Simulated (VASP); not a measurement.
Here is a VASP 6.6.1 calculation.

Contents of INCAR:

```
  PREC = Accurate
  ENCUT = 520
  EDIFF = 1E-8
  ISMEAR = -1
  SIGMA = 0.03
  LREAL = False
  LASPH = True
  NELM = 200
  ALGO = Normal
  ISIF = 2
  LWAVE = False
  LCHARG = False
  ISPIN = 2
  MAGMOM = 1.5 0
  LORBIT = 11
  LMAXMIX = 4
  GGA = PE
  LEFG = True
  NBANDS = 19
  GGA_COMPAT = False
```

File KPOINTS:

```
Automatic mesh
0
Gamma
  17 17 17
```

Contents of POSCAR:

```
NiO
1.0
    0.0000000000      2.0913100000      2.1540493000
    2.0913100000      0.0000000000      2.1540493000
    2.0913100000      2.0913100000      0.0000000000
Ni O
1 1
Direct
    0.0000000000      0.0000000000      0.0000000000
    0.5000000000      0.5000000000      0.5000000000
```

Potentials or basis: VASP PAW PBE potentials, release 64 (Ni, O).

Command:

```bash
$ cat potpaw_PBE.64/Ni/POTCAR potpaw_PBE.64/O/POTCAR > POTCAR
$ mpirun -np 1 vasp_std > vasp.out
```

Problem. Estimate the pressure.

Solution. -1.1 GPa.

Problem. Estimate the net moment.

Solution. 1.78 μB per cell.

Stress tensor (GPa, compression positive):
```
-0.41  0.00  0.00
 0.00 -0.41  0.00
 0.00  0.00 -2.35
```

Caveat: the cell differs from its parent crystal (zz strain of +3 %); without QUAD_EFG the Cq values of the log hold for a quadrupole moment of 1 mb, not for the nuclei; a cell with one magnetic atom can't hold antiferromagnetic order, which such compounds often take.

Timing: the VASP run behind this (2 atoms in its input) took 8.1 min of wall time on one MPI rank of Intel Xeon 8259CL. The host was shared with other jobs, which can slow a run.
